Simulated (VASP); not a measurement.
Wanted: the native input for a VASP 6.6.1 run.

```
Task                               : single point
Functional                         : HSE06
Potentials or basis                : VASP PAW PBE potentials, release 64 (Be, Te)
Cutoff                             : 520 eV
k mesh                             : 4 × 4 × 4
Occupations                        : gaussian, width 0.01 eV
Spin                               : no spin polarisation
Dipole correction                  : no
Grid for exact exchange (PRECFOCK) : Normal
Further INCAR settings             : ALGO = Normal; EDIFF = 1e-06; NBANDS = 11
Share of exact exchange            : 0.25
Screening parameter                : 0.2079 1/Å
```

The system is BeTe.

```
CELL_PARAMETERS angstrom
0.00000 2.80255 2.80255
2.80255 0.00000 2.80255
2.80255 2.80255 0.00000
ATOMIC_POSITIONS crystal
Be 0.00000 0.00000 0.00000
Te 0.25000 0.25000 0.25000
```

One way to write it, as run:

POSCAR

```
BeTe
1.0
    0.0000000000      2.8025474673      2.8025474673
    2.8025474673      0.0000000000      2.8025474673
    2.8025474673      2.8025474673      0.0000000000
Be Te
1 1
Direct
    0.0000000000      0.0000000000      0.0000000000
    0.2500000000      0.2500000000      0.2500000000
```

INCAR.step1

```
SYSTEM = BeTe
PREC = Accurate ; ENCUT = 520
EDIFF = 1E-5 ; ISMEAR = 0
SIGMA = 0.01 ; LREAL = .FALSE.
LASPH = .TRUE. ; NELM = 120
ALGO = Normal ; ISIF = 2
LWAVE = .TRUE. ; LCHARG = .FALSE.
NBANDS = 11 ; GGA = PE
GGA_COMPAT = .FALSE.
```

INCAR.step2

```
SYSTEM = BeTe
PREC = Accurate ; ENCUT = 520
EDIFF = 1E-6 ; ISMEAR = 0
SIGMA = 0.01 ; LREAL = .FALSE.
LASPH = .TRUE. ; NELM = 120
ALGO = Normal ; ISIF = 2
LWAVE = .FALSE. ; LCHARG = .FALSE.
GGA = PE ; LHFCALC = .TRUE.
HFSCREEN = 0.2079 ; PRECFOCK = Normal
NBANDS = 11 ; ISTART = 1
GGA_COMPAT = .FALSE.
```

KPOINTS

```
regular mesh
0
G
  4 4 4
  0 0 0
```

Potentials or basis: VASP PAW PBE potentials, release 64 (Be, Te).

Launch:

```sh
$ cat potpaw_PBE.64/Be/POTCAR potpaw_PBE.64/Te/POTCAR > POTCAR
$ cp INCAR.step1 INCAR
$ mpirun -np 1 vasp_std > vasp.out
$ cp INCAR.step2 INCAR
$ mpirun -np 1 vasp_std > vasp.out
```

Results of the run:

The pressure is 1.2 GPa. The band gap on the k mesh is 2.62 eV (least direct gap 4.47 eV).

Caveat: the k points lie up to 0.49 Å⁻¹ apart; the PAW data sets were made with another functional, which shifts forces and pressure a little; spin-orbit coupling is left out, which moves the levels of the heavy elements.

It took 3.2 min on 1 thread of AMD EPYC 7R43 64-Core Processor (Zen 3), on a shared host, peak memory 0.24 GiB.
